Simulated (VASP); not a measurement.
Runs of VASP 6.6.1 on SnTe. The structure is that of space group Fm-3m (No. 225), or close to it. The cells are those of the table. 

| level | cell | cutoff (eV) | gap on the mesh (eV) | pressure (GPa) |
| --- | --- | --- | --- | --- |
| r2SCAN+D3(BJ) | a = 4.486 Å, angles 60.0°, 2 atoms | 550 | (a) | -0.2 |
| r2SCAN+D3(BJ) | a = 4.516 Å, angles 60.0°, 2 atoms | 550 | 0.15 | -1.0 |
| RPBE | a = 4.594 Å, angles 60.0°, 2 atoms | 500 | (c) | -0.2 |
| r2SCAN+D3(BJ) | a = 4.464 Å, angles 60.0°, 2 atoms | 550 | 0.05 | 0.5 |
| r2SCAN+D3(BJ) | a = 4.470 Å, angles 60.0°, 2 atoms | 550 | 0.06 | 0.3 |
| RPBE | a = 4.498 Å, angles 60.0°, 2 atoms | 500 | 0.01 | (b) |

Alike in all rows: task single point; potentials or basis VASP PAW PBE potentials, release 64 (Sn_d, Te); no spin polarisation; k mesh 6 × 6 × 6; smearing gaussian 0.05 eV.

Task: Fill in the values left out.

Result: (a) 0.09; (b) 2.4; (c) 0.19.

Caveats: semilocal functionals underestimate gaps, and a narrow one can read as zero; the PAW data sets were made with another functional, which shifts forces and pressure a little; spin-orbit coupling is left out, which moves the levels of the heavy elements; three body term missing (at least some runs).

A k mesh can miss the band edges, and the runs leave out spin-orbit coupling on Sn, Te.

Wall-clock times with 2 atoms in the input: RPBE single point (2 runs), 11 to 22 s each; r2SCAN+D3(BJ) single point (4 runs), 37 s to 2.2 min each. They ran on one MPI rank of Intel Xeon 8481C. Launch command: `mpirun -np 1 vasp_std > vasp.out`. This isn't a like-for-like benchmark. The hosts were shared with other jobs, which can slow a run.
